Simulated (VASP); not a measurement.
# CuAu (P4/mmm) in VASP: further runs, part 2 of 2

VASP 6.6.1.

**3. Relaxation of shape and atoms at fixed volume, PBEsol (13.36 Å³/atom)**

This run uses another cell than the first one, of 13.36 Å³/atom.

Input file INCAR:

```
ALGO     = Fast           # electronic algorithm
EDIFF    = 1E-6           # SCF threshold, eV
EDIFFG   = -0.01          # ionic threshold
ENCUT    = 600            # plane-wave cutoff, eV
GGA      = PS             # functional
IBRION   = 2              # ionic algorithm
ISIF     = 4              # what is computed and relaxed
ISMEAR   = 0              # smearing method
LASPH    = T              # aspherical terms in the spheres
LCHARG   = F              # write CHGCAR
LREAL    = F              # projectors in reciprocal space
LWAVE    = F              # write WAVECAR
NELM     = 100            # most SCF steps
NSW      = 50             # ionic steps
PREC     = Accurate       # precision mode
SIGMA    = 0.1            # smearing width, eV
```

Input file KPOINTS:

```
k-points
0
Gamma
  14 14 12
```

Input file POSCAR:

```
CuAu
1.0
    2.7816198964      0.0000000000      0.0000000000
    0.0000000000      2.7816198964      0.0000000000
    0.0000000000      0.0000000000      3.4531405199
Cu Au
1 1
Direct
    0.5000000000      0.5000000000      0.5000000000
    0.0000000000      0.0000000000      0.0000000000
```

Potentials or basis: VASP PAW PBE potentials, release 64 (Cu, Au).

Launch:

```sh
> cat potpaw_PBE.64/Cu/POTCAR potpaw_PBE.64/Au/POTCAR > POTCAR
> mpirun -np 1 vasp_std > vasp.out
```

OUTCAR:

```text
EDIFF = 1E-6
   EDIFFG = -0.01
   ENCUT = 600
   GGA = PS
   IBRION = 2
   ISIF = 4
   ISMEAR = 0
   LASPH = T
   LREAL = F
   NELM = 100
   NSW = 50
   PREC = Accurate

 ion  position               nearest neighbor table
   1  0.500  0.500  0.500-   2 2.62   2 2.62   2 2.62   2 2.62   2 2.62   2 2.62   2 2.62   2 2.62

   2  0.000  0.000  0.000-   1 2.62   1 2.62   1 2.62   1 2.62   1 2.62   1 2.62   1 2.62   1 2.62

  LATTYP: Found a simple tetragonal cell.
 ALAT       =     2.7816198964
 C/A-ratio  =     1.2414135103

  Lattice vectors:

 A1 = (   2.7816198964,   0.0000000000,   0.0000000000)
 A2 = (   0.0000000000,   2.7816198964,   0.0000000000)
 A3 = (   0.0000000000,   0.0000000000,   3.4531405199)

Analysis of symmetry for initial positions (statically):
=====================================================================
 Subroutine PRICEL returns:
 Original cell was already a primitive cell.

 Routine SETGRP: Setting up the symmetry group for a
 simple tetragonal supercell.

 Subroutine GETGRP returns: Found 16 space group operations
 (whereof 16 operations were pure point group operations)
 out of a pool of 16 trial point group operations.

The static configuration has the point symmetry D_4h.

Analysis of symmetry for dynamics (positions and initial velocities):
=====================================================================
 Subroutine PRICEL returns:
 Original cell was already a primitive cell.

 Routine SETGRP: Setting up the symmetry group for a
 simple tetragonal supercell.

 Subroutine GETGRP returns: Found 16 space group operations
 (whereof 16 operations were pure point group operations)
 out of a pool of 16 trial point group operations.

The dynamic configuration has the point symmetry D_4h.

 Subroutine INISYM returns: Found 16 space group operations
 (whereof 16 operations are pure point group operations),
 and found     1 'primitive' translations

----------------------------------------------------------------------------------------

                                     Primitive cell

  volume of cell :      26.7184

  direct lattice vectors                    reciprocal lattice vectors
     2.781619896  0.000000000  0.000000000     0.359502749  0.000000000  0.000000000
     0.000000000  2.781619896  0.000000000     0.000000000  0.359502749  0.000000000
     0.000000000  0.000000000  3.453140520     0.000000000  0.000000000  0.289591459

  length of vectors
     2.781619896  2.781619896  3.453140520     0.359502749  0.359502749  0.289591459

  position of ions in fractional coordinates (direct lattice)
     0.500000000  0.500000000  0.500000000
     0.000000000  0.000000000  0.000000000

  ion indices of the primitive-cell ions
   primitive index   ion index
                 1           1
                 2           2

----------------------------------------------------------------------------------------

 KPOINTS: k-points

Automatic generation of k-mesh.
 Grid dimensions read from file:
[... 24 lines left out ...]
  0.142857  0.000000  0.000000      4.000000
  0.214286  0.000000  0.000000      4.000000
  0.285714  0.000000  0.000000      4.000000
  0.357143  0.000000  0.000000      4.000000
[... 16 lines left out ...]
  0.285714  0.214286  0.000000      8.000000
  0.357143  0.214286  0.000000      8.000000
 [... further k-points ...]
   k-points           NKPTS =    252   k-points in BZ     NKDIM =    252   number of bands    NBANDS=     15
   number of dos      NEDOS =    301   number of ions     NIONS =      2
   total plane-waves  NPLWV =  16128
   dimension x,y,z NGX =    24 NGY =   24 NGZ =   28
   dimension x,y,z NGXF=    48 NGYF=   48 NGZF=   56
   ions per type =               1   1
   NGX,Y,Z   is equivalent  to a cutoff of  14.34, 14.34, 13.48 a.u.
   NGXF,Y,Z  is equivalent  to a cutoff of  28.69, 28.69, 26.96 a.u.
 SYSTEM =  unknown system
   PREC   = accura    normal or accurate (medium, high low for compatibility)
   ISTART =      0    job   : 0-new  1-cont  2-samecut
   ICHARG =      2    charge: 1-file 2-atom 10-const
   ISPIN  =      1    spin polarized calculation?
   LNONCOLLINEAR =      F non collinear calculations
   LSORBIT =      F    spin-orbit coupling
   LASPH  =      T    aspherical Exc in radial PAW
   ENCUT  =  600.0 eV  44.10 Ry    6.64 a.u.   5.56  5.56  6.90*2*pi/ulx,y,z
   NELM   =    100;   NELMIN=  2; NELMDL= -5     # of ELM steps
   EDIFF  = 0.1E-05   stopping-criterion for ELM
   LREAL  =      F    real-space projection
   EDIFFG = -.1E-01   stopping-criterion for IOM
   NSW    =     50    number of steps for IOM
   IBRION =      2    ionic relax: 0-MD 1-quasi-New 2-CG
   NFREE  =      1    steps in history (QN), initial steepest desc. (CG)
   ISIF   =      4    stress and relaxation
   ISYM   =      2    0-nonsym 1-usesym 2-fastsym
   POTIM  = 0.5000    time-step for ionic-motion
   TEBEG  =    0.0;   TEEND  =   0.0 temperature during run
   PSTRESS=    0.0 pullay stress
   NELECT =      22.0000    total number of electrons
   NUPDOWN=      -1.0000    fix difference up-down
   EMIN   =  10.00;   EMAX   =-10.00  energy-range for DOS
   EFERMI =   0.00;   METHOD = LEGACY
   ISMEAR =     0;   SIGMA  =   0.10  broadening in eV -4-tet -1-fermi 0-gaus
   EFERMI_NEDOS =   21; number of points for ismear=-14 and -15
   IALGO  =     68    algorithm
   IMIX   =      4    mixing-type and parameters
     AMIX     =   0.40;   BMIX     =  1.00
     AMIX_MAG =   1.60;   BMIX_MAG =  1.00
  volume/ion in A,a.u.               =      13.36        90.15
  Fermi-wavevector in a.u.,A,eV,Ry     =   1.534425  2.899644 32.034392  2.354461
  Thomas-Fermi vector in A             =   2.641355
   LORBIT       =      0    0 simple, 1 ext, 2 COOP (PROOUT), +10 PAW based schemes
   GGA     = PS    functional components
   LHFCALC =     F    Hartree Fock is set to
   AEXX    =    0.0000 exact exchange contribution
   IVDW    =     0    specifies the selected vdW correction
   LEPSILON=     F    determine dielectric tensor
   LRPA    =     F    only Hartree local field effects (RPA)
 conjugate gradient relaxation of ions
 non-spin polarized calculation
 RMM-DIIS sequential band-by-band and
 Gauss-broadening in eV      SIGMA  =   0.10
  energy-cutoff  :      600.00
  volume of cell :       26.72
 maximum number of plane-waves:       918
 NGX is ok and might be reduce to    24

 number of electron      22.0000017 magnetization

 Free energy of the ion-electron system (eV)
  ---------------------------------------------------
  ext. energy  EPLUGINS =         0.00000000
  ---------------------------------------------------
  free energy    TOTEN  =        -8.29699869 eV

  energy without entropy =       -8.29466142  energy(sigma->0) =       -8.29583006

 E-fermi :   9.8769     XC(G=0): -13.3461

 val. band max:        9.8696650863   @ k =   0.3571   0.1429   0.5000
 cond. band min:       9.8778703394   @ k =   0.2143   0.0000   0.3333
 fundamental gap:      0.0082052531
 Fermi energy:         9.8769471438

 k-point     1 :       0.0000    0.0000    0.0000
  band No.  band energies     occupation
      1      -0.7710      2.00000
      2       2.6710      2.00000
      3       2.7895      2.00000
      4       5.3913      2.00000
      5       5.3913      2.00000
      6       6.4627      2.00000
      7       6.8785      2.00000
      8       7.6355      2.00000
      9       8.0930      2.00000
     10       8.3382      2.00000
     11       8.3382      2.00000
     12      12.6769      0.00000
     13      19.4875      0.00000
     14      19.4875      0.00000
[... 401 lines left out ...]
      2       3.7255      2.00000
      3       4.0837      2.00000
      4       4.4485      2.00000
      5       4.7791      2.00000
      6       5.8648      2.00000
      7       7.2222      2.00000
      8       7.3642      2.00000
      9       7.4526      2.00000
     10       7.9167      2.00000
     11       8.2510      2.00000
     12      12.4571      0.00000
     13      18.1915      0.00000
     14      19.0771      0.00000
     15      20.6889      0.00000

 [... further k-points ...]
[... 5 lines left out ...]
  --------------------------------------------------------------------------------------
  -------------------------------------------------------------------------------------
  Total        2.1322213      2.1322213      2.1096121      0.0000000     -0.0000000      0.0000000
  in kB      127.8595111    127.8595111    126.5037407      0.0000000     -0.0000000      0.0000000
  external PRESSURE =     127.4075876 kB  Pullay stress =       0.0000000 kB

 VOLUME and BASIS-vectors are now :
 -----------------------------------------------------------------------------
  energy-cutoff  :      600.00
  volume of cell :       26.72
      direct lattice vectors                 reciprocal lattice vectors
     2.781619896  0.000000000  0.000000000     0.359502749  0.000000000  0.000000000
     0.000000000  2.781619896  0.000000000     0.000000000  0.359502749  0.000000000
     0.000000000  0.000000000  3.453140520     0.000000000  0.000000000  0.289591459

 POSITION                                       TOTAL-FORCE (eV/Angst)
 -----------------------------------------------------------------------------------
      1.39081      1.39081      1.72657         0.000000      0.000000      0.000000
      0.00000      0.00000      0.00000         0.000000      0.000000      0.000000
 -----------------------------------------------------------------------------------
    total drift:                                0.000000      0.000000     -0.000000

  FREE ENERGIE OF THE ION-ELECTRON SYSTEM (eV)
  ---------------------------------------------------
  free  energy   TOTEN  =        -8.2969986911 eV

  energy  without entropy=       -8.2946614215  energy(sigma->0) =       -8.29583006

 reached required accuracy - stopping structural energy minimisation
```

Run time: 4.1 min. Hardware: 1 thread of AMD EPYC 7R43 (Zen 3), shared host; peak memory 0.23 GiB.

Results:

```yaml
Free_energy: -8.2970 eV
Pressure_after_relaxing: 12.7 GPa
Band_gap_on_the_k_mesh: zero (bands 11 and 12 overlap by 7.68 eV)
```

Stress tensor (GPa, compression positive):
```
12.79  0.00  0.00
 0.00 12.79  0.00
 0.00  0.00 12.65
```

Final structure:
```xyz
2
Lattice="2.7816 0.0000 0.0000 0.0000 2.7816 0.0000 0.0000 0.0000 3.4531" Properties=species:S:1:pos:R:3 pbc="T T T"
Cu    1.3908    1.3908    1.7266
Au    0.0000    0.0000    0.0000
```

Caveat: the PAW data sets were made with another functional, which shifts forces and pressure a little; spin-orbit coupling is left out, which moves the levels of the heavy elements.

The gap in the log of VASP goes by the Fermi energy; the results here count the filled bands.